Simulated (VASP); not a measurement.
Input of a VASP 6.6.1 run:

INCAR

```
  PREC = Accurate
  ENCUT = 520
  EDIFF = 1E-6
  ISMEAR = 0
  SIGMA = 0.02
  LREAL = Auto
  LASPH = T
  NELM = 150
  ALGO = Normal
  ISIF = 2
  LWAVE = F
  LCHARG = F
  ISPIN = 2
  MAGMOM = 0 0 0 0 0 0 0 0 0 0 0 0 0 0 0 0 0 0 1 0 0
  LORBIT = 11
  GGA = PE
  NBANDS = 60
```

File KPOINTS:

```
regular mesh
0
Gamma
  2 2 1
```

The input POSCAR:

```
H2C18N
1.0
    7.3980000000      0.0000000000      0.0000000000
   -3.6990000000      6.4068560000      0.0000000000
    0.0000000000      0.0000000000     12.0000000000
C N H
18 1 2
Direct
   -0.0015765381      0.0087366494      0.0815506968
    0.2200012204      0.1161793563      0.0709990027
   -0.0019905712      0.3376742041      0.0702743329
    0.2196705115      0.4483483626      0.0657571373
    0.0000773100      0.6678905785      0.0817026424
    0.2184603486      0.7795896628      0.0762706645
    0.3311076691      0.0064449910      0.0760723388
    0.5495359598      0.1184836043      0.0809345555
    0.3305100438      0.3375401255      0.0662561518
    0.5519151761      0.4481522820      0.0708073071
    0.3303111180      0.6699702625      0.0701846864
    0.5513929735      0.7770697221      0.0806522293
    0.6631863758      0.0047634820      0.1102749082
    0.8909539696      0.1168153096      0.0809767127
    0.6615365908      0.3369269322      0.0760085495
    0.8883718982      0.4495881252      0.0762270281
    0.6594511445      0.6696979012      0.0813003842
    0.8864962285      0.7814253922      0.1149021496
    0.8927461552      0.7856141511      0.2383440726
    0.6610843226      1.0065529404      0.2034675146
    0.8040109634      0.8507416349      0.2637035450
```

Potentials or basis: VASP PAW PBE potentials, release 64 (C, N, H).

Launch:

```console
$ cat potpaw_PBE.64/C/POTCAR potpaw_PBE.64/N/POTCAR potpaw_PBE.64/H/POTCAR > POTCAR
$ mpirun -np 1 vasp_std > vasp.out
```

(1) What does it give for the band gap on the k mesh?

(2) Predict the largest force.

Answers

(1) 0.11 eV (least direct gap 0.28 eV).

(2) 0.046 eV/Å.

Caveat: the k points lie up to 0.49 Å⁻¹ apart; there is no dipole correction, which matters where the two faces differ.

Time and hardware: the PBE single point behind this (21 atoms in its input) took 26 min of wall time on one MPI rank of Intel Xeon 8259CL. The host was shared, so the time is rough.
